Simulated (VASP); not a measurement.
# HfSi3W (P6/mmm) in VASP: relaxation of cell and atoms with PBE

Aim: the relaxation of cell and atoms of HfSi3W with PBE.

Program: VASP 6.6.1. These are calculated values, not measurements. Logs are shortened: lines on timing, memory, paths and dates and some standing lists are left out, and cuts for length are marked.

## Step 1: The cell of the first run

It takes space group P6/mmm (No. 191, hexagonal). The conventional cell has a = 4.438 Å, b = 4.438 Å, c = 5.802 Å, α = 90.00°, β = 90.00°, γ = 120.00°. Within 3.0 Å of Hf (site symmetry 6/mmm) lie 6 Si at 2.22 Å and 2 W at 2.90 Å. Within 2.9 Å of Si (site symmetry mmm) lie 4 Si at 2.22 Å and 2 Hf at 2.22 Å. Within 3.8 Å of W (site symmetry 6/mmm) lie 2 Hf at 2.90 Å and 12 Si at 3.65 Å.

The cell was generated, and may not be a known phase.

## Step 2: Relaxation of cell and atoms, PBE

Contents of INCAR:

```
SYSTEM = HfSi3W
ALGO = Normal
EDIFF = 1E-7
EDIFFG = -0.08
ENCUT = 500
GGA = PE
GGA_COMPAT = .FALSE.
IBRION = 2
ISIF = 3
ISMEAR = 0
LASPH = .TRUE.
LCHARG = .FALSE.
LREAL = .FALSE.
LWAVE = .FALSE.
NELM = 120
NELMIN = 4
NSW = 36
PREC = Accurate
SIGMA = 0.2
```

Contents of KPOINTS:

```
k-points
0
G
  4 4 3
  0 0 0
```

Contents of POSCAR:

```
HfSi3W
1.0
    4.4375813100      0.0000000000      0.0000000000
   -2.2187906500      3.8430581400      0.0000000000
    0.0000000000      0.0000000000      5.8020710200
Hf Si W
1 3 1
Direct
    0.0000000000      0.0000000000      0.5000000000
    0.5000000000      0.0000000000      0.5000000000
    0.0000000000      0.5000000000      0.5000000000
    0.5000000000      0.5000000000      0.5000000000
    0.0000000000      0.0000000000      0.0000000000
```

Potentials or basis: VASP PAW PBE potentials, release 64 (Hf_pv, Si, W_sv).

Run with:

```sh
> cat potpaw_PBE.64/Hf_pv/POTCAR potpaw_PBE.64/Si/POTCAR potpaw_PBE.64/W_sv/POTCAR > POTCAR
> mpirun -np 1 vasp_std > vasp.out
```

OUTCAR:

```text
SYSTEM = HfSi3W
   EDIFF = 1E-7
   EDIFFG = -0.08
   ENCUT = 500
   GGA = PE
   IBRION = 2
   ISIF = 3
   ISMEAR = 0
   LASPH = .TRUE.
   LREAL = .FALSE.
   NELM = 120
   NELMIN = 4
   NSW = 36
   PREC = Accurate

 ion  position               nearest neighbor table
   1  0.000  0.000  0.500-   3 2.22   3 2.22   4 2.22   4 2.22   2 2.22   2 2.22   5 2.90   5 2.90

   2  0.500  0.000  0.500-   4 2.22   4 2.22   3 2.22   3 2.22   1 2.22   1 2.22
   3  0.000  0.500  0.500-   1 2.22   1 2.22   2 2.22   2 2.22   4 2.22   4 2.22
   4  0.500  0.500  0.500-   2 2.22   2 2.22   1 2.22   1 2.22   3 2.22   3 2.22
   5  0.000  0.000  0.000-   1 2.90   1 2.90

  LATTYP: Found a hexagonal cell.
 ALAT       =     4.4375813100
 C/A-ratio  =     1.3074850047

  Lattice vectors:

 A1 = (   4.4375813100,   0.0000000000,   0.0000000000)
 A2 = (  -2.2187906500,   3.8430581400,   0.0000000000)
 A3 = (   0.0000000000,   0.0000000000,   5.8020710200)

Analysis of symmetry for initial positions (statically):
=====================================================================
 Subroutine PRICEL returns:
 Original cell was already a primitive cell.

 Routine SETGRP: Setting up the symmetry group for a
 hexagonal supercell.

 Subroutine GETGRP returns: Found 24 space group operations
 (whereof 24 operations were pure point group operations)
 out of a pool of 24 trial point group operations.

The static configuration has the point symmetry D_6h.

Analysis of symmetry for dynamics (positions and initial velocities):
=====================================================================
 Subroutine PRICEL returns:
 Original cell was already a primitive cell.

 Routine SETGRP: Setting up the symmetry group for a
 hexagonal supercell.

 Subroutine GETGRP returns: Found 24 space group operations
 (whereof 24 operations were pure point group operations)
 out of a pool of 24 trial point group operations.

The dynamic configuration has the point symmetry D_6h.

 Subroutine INISYM returns: Found 24 space group operations
 (whereof 24 operations are pure point group operations),
 and found     1 'primitive' translations

----------------------------------------------------------------------------------------

                                     Primitive cell

  volume of cell :      98.9478

  direct lattice vectors                    reciprocal lattice vectors
     4.437581310  0.000000000  0.000000000     0.225347984  0.130104719  0.000000000
    -2.218790650  3.843058140  0.000000000     0.000000000  0.260209438  0.000000000
     0.000000000  0.000000000  5.802071020     0.000000000  0.000000000  0.172352251

  length of vectors
     4.437581310  4.437581302  5.802071020     0.260209438  0.260209438  0.172352251

  position of ions in fractional coordinates (direct lattice)
     0.000000000  0.000000000  0.500000000
     0.500000000  0.000000000  0.500000000
     1.000000000  0.500000000  0.500000000
     0.500000000  0.500000000  0.500000000
     0.000000000  0.000000000  0.000000000

  ion indices of the primitive-cell ions
   primitive index   ion index
                 1           1
                 2           2
                 3           3
                 4           4
                 5           5

----------------------------------------------------------------------------------------

 KPOINTS: k-points

Automatic generation of k-mesh.
 Grid dimensions read from file:
 generate k-points for:    4    4    3

 Generating k-lattice:

  Cartesian coordinates                     Fractional coordinates (reciprocal lattice)
     0.056336996  0.032526180  0.000000000     0.250000000 -0.000000000  0.000000000
     0.000000000  0.065052360  0.000000000     0.000000000  0.250000000  0.000000000
     0.000000000  0.000000000  0.057450750     0.000000000  0.000000000  0.333333333

  Length of vectors
     0.065052359  0.065052360  0.057450750

  Shift w.r.t. Gamma in fractional coordinates (k-lattice)
     0.000000000  0.000000000  0.000000000

 Subroutine IBZKPT returns following result:
 ===========================================

 Found      8 irreducible k-points:

 Following reciprocal coordinates:
            Coordinates               Weight
  0.000000  0.000000  0.000000      1.000000
  0.250000 -0.000000  0.000000      6.000000
  0.500000 -0.000000  0.000000      3.000000
  0.250000  0.250000  0.000000      6.000000
  0.000000  0.000000  0.333333      2.000000
  0.250000 -0.000000  0.333333     12.000000
  0.500000 -0.000000  0.333333      6.000000
  0.250000  0.250000  0.333333     12.000000
   k-points           NKPTS =      8   k-points in BZ     NKDIM =      8   number of bands    NBANDS=     22
   number of dos      NEDOS =    301   number of ions     NIONS =      5
   total plane-waves  NPLWV =  43008
   dimension x,y,z NGX =    32 NGY =   32 NGZ =   42
   dimension x,y,z NGXF=    64 NGYF=   64 NGZF=   84
   ions per type =               1   3   1
   NGX,Y,Z   is equivalent  to a cutoff of  11.99, 11.99, 12.03 a.u.
   NGXF,Y,Z  is equivalent  to a cutoff of  23.98, 23.98, 24.07 a.u.
 SYSTEM =  HfSi3W
   PREC   = accura    normal or accurate (medium, high low for compatibility)
   ISTART =      0    job   : 0-new  1-cont  2-samecut
   ICHARG =      2    charge: 1-file 2-atom 10-const
   ISPIN  =      1    spin polarized calculation?
   LNONCOLLINEAR =      F non collinear calculations
   LSORBIT =      F    spin-orbit coupling
   LASPH  =      T    aspherical Exc in radial PAW
   ENCUT  =  500.0 eV  36.75 Ry    6.06 a.u.   8.09  8.09 10.58*2*pi/ulx,y,z
   NELM   =    120;   NELMIN=  4; NELMDL= -5     # of ELM steps
   EDIFF  = 0.1E-06   stopping-criterion for ELM
   LREAL  =      F    real-space projection
   EDIFFG = -.8E-01   stopping-criterion for IOM
   NSW    =     36    number of steps for IOM
   IBRION =      2    ionic relax: 0-MD 1-quasi-New 2-CG
   NFREE  =      1    steps in history (QN), initial steepest desc. (CG)
   ISIF   =      3    stress and relaxation
   ISYM   =      2    0-nonsym 1-usesym 2-fastsym
   POTIM  = 0.5000    time-step for ionic-motion
   TEBEG  =    0.0;   TEEND  =   0.0 temperature during run
   PSTRESS=    0.0 pullay stress
   NELECT =      36.0000    total number of electrons
   NUPDOWN=      -1.0000    fix difference up-down
   EMIN   =  10.00;   EMAX   =-10.00  energy-range for DOS
   EFERMI =   0.00;   METHOD = LEGACY
   ISMEAR =     0;   SIGMA  =   0.20  broadening in eV -4-tet -1-fermi 0-gaus
   EFERMI_NEDOS =   21; number of points for ismear=-14 and -15
   IALGO  =     38    algorithm
   IMIX   =      4    mixing-type and parameters
     AMIX     =   0.40;   BMIX     =  1.00
     AMIX_MAG =   1.60;   BMIX_MAG =  1.00
  volume/ion in A,a.u.               =      19.79       133.55
  Fermi-wavevector in a.u.,A,eV,Ry     =   1.168710  2.208542 18.583979  1.365884
  Thomas-Fermi vector in A             =   2.305193
   LORBIT       =      0    0 simple, 1 ext, 2 COOP (PROOUT), +10 PAW based schemes
   GGA     = PE    functional components
   LHFCALC =     F    Hartree Fock is set to
   AEXX    =    0.0000 exact exchange contribution
   IVDW    =     0    specifies the selected vdW correction
   LEPSILON=     F    determine dielectric tensor
   LRPA    =     F    only Hartree local field effects (RPA)
 conjugate gradient relaxation of ions
 non-spin polarized calculation
 Gauss-broadening in eV      SIGMA  =   0.20
  energy-cutoff  :      500.00
  volume of cell :       98.95
 maximum number of plane-waves:      2526
   NGX = 17   NGY = 17   NGZ = 21

--------------------------------------- Ionic step        1  -------------------------------------------

 number of electron      35.9999998 magnetization

 Free energy of the ion-electron system (eV)
  ---------------------------------------------------
  ext. energy  EPLUGINS =         0.00000000
  ---------------------------------------------------
  free energy    TOTEN  =       -25.18370586 eV

  energy without entropy =      -25.07450370  energy(sigma->0) =      -25.12910478

 E-fermi :   5.8826     XC(G=0): -10.2410

 val. band max:        5.8107129040   @ k =   0.0000   0.0000   0.0000
 cond. band min:       5.8845853160   @ k =   0.2500  -0.0000   0.3333
 fundamental gap:      0.0738724120
 Fermi energy:         5.8826362165

 k-point     1 :       0.0000    0.0000    0.0000
  band No.  band energies     occupation
      1     -68.6576      2.00000
      2     -32.8490      2.00000
      3     -32.8490      2.00000
      4     -32.5947      2.00000
      5     -23.6547      2.00000
      6     -23.6547      2.00000
[... 299 lines left out ...]
  FREE ENERGIE OF THE ION-ELECTRON SYSTEM (eV)
  ---------------------------------------------------
  free  energy   TOTEN  =       -31.6623886656 eV

  energy  without entropy=      -31.4902054831  energy(sigma->0) =      -31.57629707

 E-fermi :   3.9748     XC(G=0):  -9.1773

 val. band max:        3.9345253337   @ k =   0.2500  -0.0000   0.3333
 cond. band min:       3.9976834817   @ k =   0.0000   0.0000   0.3333
 fundamental gap:      0.0631581480
 Fermi energy:         3.9747512406

 k-point     1 :       0.0000    0.0000    0.0000
  band No.  band energies     occupation
      1     -70.3591      2.00000
      2     -34.6122      2.00000
      3     -34.6122      2.00000
      4     -34.3070      2.00000
      5     -26.1570      2.00000
      6     -26.1570      2.00000
[... 174 lines left out ...]
      6     -26.1619      2.00000
[... 14 lines left out ...]
     21       4.5607      0.00003
     22       4.6692      0.00000

[... ionic steps 4 to 7 ...]

--------------------------------------- Ionic step        8  -------------------------------------------

 number of electron      35.9999984 magnetization

------------------------ aborting loop because EDIFF is reached ----------------------------------------

  FORCE on cell =-STRESS in cart. coord.  units (eV):
  Direction    XX          YY          ZZ          XY          YZ          ZX
  --------------------------------------------------------------------------------------
  -------------------------------------------------------------------------------------
  Total       -1.2818101     -1.2818101      0.0359117     -0.0000000      0.0000000      0.0000000
  in kB      -17.3782165    -17.3782165      0.4868744     -0.0000000      0.0000000      0.0000000
  external PRESSURE =     -11.4231862 kB  Pullay stress =       0.0000000 kB
[... 63 lines left out ...]
  energy  without entropy=      -32.2098832096  energy(sigma->0) =      -32.26012189

--------------------------------------- Ionic step       10  -------------------------------------------

 number of electron      35.9999987 magnetization

 Free energy of the ion-electron system (eV)
  ---------------------------------------------------
  ext. energy  EPLUGINS =         0.00000000
  ---------------------------------------------------
  free energy    TOTEN  =       -32.31258255 eV

  energy without entropy =      -32.20989373  energy(sigma->0) =      -32.26123814

 E-fermi :   4.8615     XC(G=0):  -9.6687

 val. band max:        4.8163842149   @ k =   0.5000  -0.0000   0.3333
 cond. band min:       4.9107003604   @ k =   0.2500   0.2500   0.3333
 fundamental gap:      0.0943161455
 Fermi energy:         4.8614638118

 k-point     1 :       0.0000    0.0000    0.0000
  band No.  band energies     occupation
      1     -69.2237      2.00000
      2     -33.5263      2.00000
      3     -33.5263      2.00000
      4     -33.3327      2.00000
      5     -24.8951      2.00000
      6     -24.8951      2.00000
[... 221 lines left out ...]
  FREE ENERGIE OF THE ION-ELECTRON SYSTEM (eV)
  ---------------------------------------------------
  free  energy   TOTEN  =       -32.3125825502 eV

  energy  without entropy=      -32.2098937307  energy(sigma->0) =      -32.26123814

 reached required accuracy - stopping structural energy minimisation
```

It took 2.3 min on 1 thread of Intel Xeon (Emerald Rapids), shared host; peak memory 0.21 GiB.

Results:

```yaml
Free_energy: -32.3126 eV
Relaxed_volume: 23.29 Å³/atom
Relaxed_cell: a = 5.164 Å, b = 5.164 Å, c = 5.042 Å, α = 90.00°, β = 90.00°, γ = 120.00°
Space_group_after_relaxing_to_0.1_Å: P6/mmm (No. 191)
Energy_gained_by_relaxing: 1425.8 meV/atom
Ionic_steps: 10
Pressure_after_relaxing: 0.0 GPa
Band_gap_on_the_k_mesh: zero (bands 18 and 19 overlap by 0.83 eV)
```

The path:
```tsv
step	energy change (eV)	largest force (eV/Å)	pressure (GPa)	volume (Å³)
1	0.0000	0.0000	43.67	98.95
2	-2.5610	0.0000	-10.81	183.75
3	-6.4787	0.0000	-7.53	134.99
4	-6.5235	0.0000	-6.66	132.67
5	-6.5355	0.0000	-5.16	129.69
6	-6.5379	0.0000	-5.51	130.33
7	-7.1191	0.0000	-1.09	118.09
8	-7.1192	0.0000	-1.14	118.18
9	-7.1267	0.0000	0.58	115.67
10	-7.1289	0.0000	0.00	116.46
```

Final structure:
```yaml
crystal:
  lattice:
    - [5.16423, 0.00000, 0.00000]
    - [-2.58211, 4.47235, 0.00000]
    - [0.00000, 0.00000, 5.04249]
  atoms:
    - { symbol: Hf, position: [0.00000, 0.00000, 0.50000] }
    - { symbol: Si, position: [0.50000, 0.00000, 0.50000] }
    - { symbol: Si, position: [0.00000, 0.50000, 0.50000] }
    - { symbol: Si, position: [0.50000, 0.50000, 0.50000] }
    - { symbol: W, position: [0.00000, 0.00000, 0.00000] }
```

Levels at points of the mesh, in eV from the Fermi level:
| k point | band 15 | band 16 | band 17 | band 18 | band 19 | band 20 | band 21 | band 22 |
| --- | --- | --- | --- | --- | --- | --- | --- | --- |
| (0.00, 0.00, 0.00) | -2.81 | -2.20 | -2.20 | -1.16 | 0.26 | 0.26 | 1.86 | 2.11 |
| (0.50, 0.00, 0.00) | -2.50 | -0.83 | -0.45 | 0.32 | 0.62 | 0.76 | 1.15 | 1.24 |

Caveat: the k points lie up to 0.42 Å⁻¹ apart in the final cell, too coarse for converged energies and pressures of a metal; the volume moved by over 15 % at a fixed basis, so the end points are rough; spin-orbit coupling is left out, which moves the levels of the heavy elements.

The gap in the log of VASP goes by the Fermi energy; the results here count the filled bands.